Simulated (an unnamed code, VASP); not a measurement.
# One calculation of Sb4O, two programs

```xyz
5
Lattice="-3.1124 3.1124 3.5365 3.1124 -3.1124 3.5365 3.1124 3.1124 -3.5365" Properties=species:S:1:pos:R:3 pbc="T T T"
Sb    0.0000    3.1124    1.7682
Sb    3.1124    0.0000    1.7682
Sb    0.0000    0.0000    1.9497
Sb    0.0000    0.0000    5.1232
O     0.0000    0.0000    0.0000
```

Alike in both runs: functional PBE; k mesh 8 × 8 × 8; occupations gaussian, width 0.1 eV; no spin polarisation.

The unnamed code relaxed the structure, and its values are those at the end. VASP's run is a single point on that final structure, the one shown.

```csv
,VASP,unnamed code
version,VASP 6.6.1,unnamed code
potentials or method,"VASP PAW PBE potentials, release 64 (Sb, O)","scalar-relativistic, plane waves, PAW"
plane-wave cutoff (eV),520,420
valence electrons in the cell,26,66
```

```tsv
	VASP	unnamed code	unnamed code less VASP
gap on the k mesh at the Fermi level (eV)	none	none	-
pressure (GPa)	0.0	0.0	-0.03
rms of the force components (eV/Å)	0.031	0.003	-0.0277
```

A gap of «none» marks a metal or a gap that the smearing closes. VASP's potentials hold 26 valence electrons a cell and the unnamed code's 66, so a difference there can come from the potentials and not from the codes.

Spin-orbit coupling is off throughout.

Cost of the runs:

|  | unnamed code | VASP |
| --- | --- | --- |
| wall time | 51 s | not given |
| run on | 1 thread | 1 core |
| processor | Intel Xeon at 2.8 GHz (Skylake/Cascade Lake) | virtual AMD Turin |
| launch command | `dft run input.yaml --threads 1 --pin off --max-ram 2560MiB --backend cpu --events-out ev --progress --plain --runs-dir out` | `mpirun -np 1 vasp_std > vasp.out` |

Each run was timed once on a host shared with other jobs, which can slow it. The unnamed code's time covers its whole relaxation, of 4 steps. The unnamed code was a development build.
